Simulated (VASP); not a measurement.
BN, 4 atoms in the cell. The structure is hexagonal, space group P6_3mc (No. 186). Conventional cell: a = 2.430 Å, b = 2.430 Å, c = 4.024 Å, α = 90.00°, β = 90.00°, γ = 120.00°. B (site symmetry 3m) has 4 N at 1.49 to 1.51 Å within 2.0 Å. N (site symmetry 3m) has 4 B at 1.49 to 1.51 Å within 2.0 Å. 

- Program: VASP 6.6.1
- Task: single point
- Functional: PBE
- Potentials or basis: VASP PAW PBE potentials, release 64 (B, N)
- Cutoff: 600 eV
- k mesh: 12 × 12 × 6
- Occupations: gaussian, width 0.01 eV
- Spin: no spin polarisation
- Dipole correction: no
- Further INCAR settings: ALGO = Normal; EDIFF = 1e-06; NBANDS = 16

Potentials or basis: VASP PAW PBE potentials, release 64 (B, N).

Launch:

```console
$ cat potpaw_PBE.64/B/POTCAR potpaw_PBE.64/N/POTCAR > POTCAR
$ mpirun -np 1 vasp_std > vasp.out
```

Hardware: 1 thread of Intel Xeon 8481C, on a shared host.

Q: Estimate the wall time of this run.

A: Run time: 32 s on 1 thread of Intel Xeon 8481C, on a shared host, peak memory 0.15 GiB. Counts: scf iterations 12, k points 76.
